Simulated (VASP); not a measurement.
Set up this calculation in VASP 6.6.1, as the native input.

```yaml
Task: G0W0 quasiparticle levels
Functional: r2SCAN
Potentials_or_basis: VASP PAW PBE potentials, release 64 (Ga_d_GW, N_GW)
Cutoff: 500 eV
k_mesh: 6 × 6 × 2
Occupations: gaussian, width 0.01 eV
Spin: no spin polarisation
Dipole_correction: no
GW_scheme: G0W0
GW_iterations: 1
Cutoff_of_the_response_function: 60
Frequency_points: 48
Empty_bands: 30
Further_INCAR_settings: ALGO = EVGW0; EDIFF = 1e-08; NBANDS = 48
```

The system is GaN.

```
Ga N
1.0
     2.96720    0.00000    0.00000
    -1.48360    2.56967    0.00000
     0.00000    0.00000    5.03293
Ga N
2 2
Direct
  0.00000 0.00000 0.00000
  0.00000 0.00000 0.50000
  0.33333 0.66667 0.25000
  0.66667 0.33333 0.75000
```

These files were run (other wordings do the same):

POSCAR

```
GaN
1.0
    2.9672035378      0.0000000000      0.0000000000
   -1.4836017689      2.5696736419      0.0000000000
    0.0000000000      0.0000000000      5.0329255193
Ga N
2 2
Direct
    0.0000000000      0.0000000000      0.0000000000
    0.0000000000      0.0000000000      0.5000000000
    0.3333333333      0.6666666667      0.2500000000
    0.6666666667      0.3333333333      0.7500000000
```

INCAR.step1

```
ALGO = Normal
EDIFF = 1E-8
ENCUT = 500
ISMEAR = 0
LASPH = T
LCHARG = F
LMIXTAU = T
LREAL = F
LWAVE = T
METAGGA = R2SCAN
NELM = 80
PREC = Accurate
SIGMA = 0.01
```

INCAR.step2

```
ALGO = Exact
EDIFF = 1E-8
ENCUT = 500
ISMEAR = 0
ISTART = 1
LASPH = T
LCHARG = F
LMIXTAU = T
LOPTICS = T
LREAL = F
LWAVE = T
METAGGA = R2SCAN
NBANDS = 48
NELM = 1
PREC = Accurate
SIGMA = 0.01
```

INCAR.step3

```
ALGO = EVGW0
EDIFF = 1E-8
ENCUT = 500
ENCUTGW = 60
ISMEAR = 0
ISTART = 1
LASPH = T
LCHARG = F
LMIXTAU = T
LREAL = F
LWAVE = F
METAGGA = R2SCAN
NBANDS = 48
NBANDSGW = 26
NELMGW = 1
NOMEGA = 48
PREC = Accurate
PRECFOCK = Fast
SIGMA = 0.01
```

KPOINTS

```
k-points
0
Gamma
  6 6 2
```

Potentials or basis: VASP PAW PBE potentials, release 64 (Ga_d_GW, N_GW).

Run with:

```sh
$ cat potpaw_PBE.64/Ga_d_GW/POTCAR potpaw_PBE.64/N_GW/POTCAR > POTCAR
$ cp INCAR.step1 INCAR
$ mpirun -np 1 vasp_std > vasp.out
$ cp INCAR.step2 INCAR
$ mpirun -np 1 vasp_std > vasp.out
$ cp INCAR.step3 INCAR
$ mpirun -np 1 vasp_std > vasp.out
```

Results of the run:

- Band gap on the k mesh, mean-field level: 1.87 eV, indirect (least direct gap 2.26 eV)
- Quasiparticle gap: 2.50 eV
- Least direct quasiparticle gap: 2.95 eV

Caveat: the k points lie up to 0.62 Å⁻¹ apart; bands, screening cutoff and mesh are small and nothing is extrapolated, so the quasiparticle values aren't converged.

Wall time 14 min on 1 thread of AMD EPYC 7R43 64-Core Processor (Zen 3) (shared host), peak memory 0.44 GiB.
